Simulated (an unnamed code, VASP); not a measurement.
**PtS2: VASP beside the unnamed code**

```xyz
3
Lattice="3.5380 0.0000 0.0000 -1.7690 3.0640 0.0000 0.0000 0.0000 29.6850" Properties=species:S:1:pos:R:3 pbc="T T T"
Pt    0.0000    0.0000    9.0000
S     0.0000    2.0427   10.2397
S     1.7690    1.0213    7.7603
```

Alike in both runs: task single point; functional r2SCAN; k mesh 6 × 6 × 1; no spin polarisation.

|  | VASP | unnamed code |
| --- | --- | --- |
| version | VASP 6.6.1 | unnamed code |
| potentials or method | VASP PAW PBE potentials, release 64 (Pt, S) | plane waves, PAW |
| plane-wave cutoff (eV) | 440 | 500 |
| occupations | gaussian, width 0.01 eV | fixed |
| valence electrons in the cell | 22 | 30 |

```tsv
	VASP	unnamed code	unnamed code less VASP
gap on the k mesh at the Fermi level (eV)	2.32	2.33	+0.012
```

VASP's potentials were made for PBE, not for r2SCAN. VASP's potentials hold 22 valence electrons a cell and the unnamed code's 30, so a difference there can come from the potentials and not from the codes.

Neither program's run includes spin-orbit coupling.

Run times:

- unnamed code: 29 s of wall time on 2 threads of an AMD EPYC 7R13 (Zen 3), started by `dft run input.yaml --threads 2 --pin off --max-ram 20275MiB --backend cpu --events-out ev --progress --plain --runs-dir out`.

Each run was timed once on a shared host, so it is rough. A run may also have computed things that aren't shown. The unnamed code was a development build.
